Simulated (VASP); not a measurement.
A run of VASP 6.6.1:

Contents of POSCAR:

```
SnSe2
1.0
    3.8351933202      0.0000000000      0.0000000000
   -1.9175966601      3.3213748437      0.0000000000
    0.0000000000      0.0000000000     30.0650267632
Sn Se
1 2
Direct
    0.0000000000      0.0000000000      0.2993511388
    0.3333333333      0.6666666667      0.3516920135
    0.6666666667      0.3333333333      0.2470102641
```

The input INCAR.step1:

```
PREC = Accurate
ENCUT = 520
ISMEAR = -1
SIGMA = 0.02
LREAL = False
LASPH = True
NELM = 80
LDIPOL = True
IDIPOL = 3
DIPOL = 0.5 0.5 0.299
NBANDS = 20
GGA = PE
ALGO = Normal
EDIFF = 1E-4
LWAVE = True
LCHARG = False
```

File INCAR.step2:

```
PREC = Accurate
ENCUT = 520
EDIFF = 1E-6
ISMEAR = -1
SIGMA = 0.02
LREAL = False
LASPH = True
NELM = 80
ALGO = Normal
ISIF = 2
LWAVE = False
LCHARG = False
LDIPOL = True
IDIPOL = 3
DIPOL = 0.5 0.5 0.299
METAGGA = R2SCAN
LMIXTAU = True
NBANDS = 20
ISTART = 1
```

File KPOINTS:

```
Automatic mesh
0
Gamma
  12 12 1
```

Potentials or basis: VASP PAW PBE potentials, release 64 (Sn_d, Se).

Command:

```console
$ cat potpaw_PBE.64/Sn_d/POTCAR potpaw_PBE.64/Se/POTCAR > POTCAR
$ cp INCAR.step1 INCAR
$ mpirun -np 1 vasp_std > vasp.out
$ cp INCAR.step2 INCAR
$ mpirun -np 1 vasp_std > vasp.out
```

Hardware: 1 thread of Intel(R) Xeon(R) 6975P-C (Granite Rapids), with other jobs on the host.

How long does it take, and how much memory?

Wall time 9.2 min on 1 thread of Intel(R) Xeon(R) 6975P-C (Granite Rapids) (shared host), peak memory 0.58 GiB. Counts: k points 19.
